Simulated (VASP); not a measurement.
Write the native input for VASP 6.6.1 that does the following.

```
Task                   : single point
Functional             : PBE
Potentials or basis    : VASP PAW PBE potentials, release 64 (Yb)
Cutoff                 : 520 eV
k mesh                 : 13 × 13 × 13
Occupations            : fermi-dirac, width 0.05 eV
Spin                   : no spin polarisation
Dipole correction      : no
Further INCAR settings : ALGO = Normal; EDIFF = 1e-07; NBANDS = 18
```

The structure of Yb lies in POSCAR:

```
Yb
1.0
    0.0000000000      2.5584252375      2.5584252375
    2.5584252375      0.0000000000      2.5584252375
    2.5584252375      2.5584252375      0.0000000000
Yb
1
Direct
    0.0000000000      0.0000000000      0.0000000000
```

This cell differs from its parent crystal: volume scaled by 0.9405.

The input as run:

INCAR

```
PREC = Accurate
ENCUT = 520
EDIFF = 1E-7
ISMEAR = -1
SIGMA = 0.05
LREAL = False
LASPH = True
NELM = 80
ALGO = Normal
ISIF = 2
LWAVE = False
LCHARG = False
GGA = PE
NBANDS = 18
```

KPOINTS

```
regular mesh
0
Gamma
  13 13 13
```

Potentials or basis: VASP PAW PBE potentials, release 64 (Yb).

Run with:

```console
$ cat potpaw_PBE.64/Yb/POTCAR > POTCAR
$ mpirun -np 1 vasp_std > vasp.out
```

It gave:

The pressure is 1.1 GPa and the band gap on the k mesh is 0.03 eV, indirect (least direct gap 0.17 eV).

Caveat: spin-orbit coupling is left out, which moves the levels of the heavy elements.

Run time: 2.6 min on 1 thread of Intel(R) Xeon(R) Platinum 8259CL CPU @ 2.50GHz (Skylake/Cascade Lake), on a shared host, peak memory 0.21 GiB.
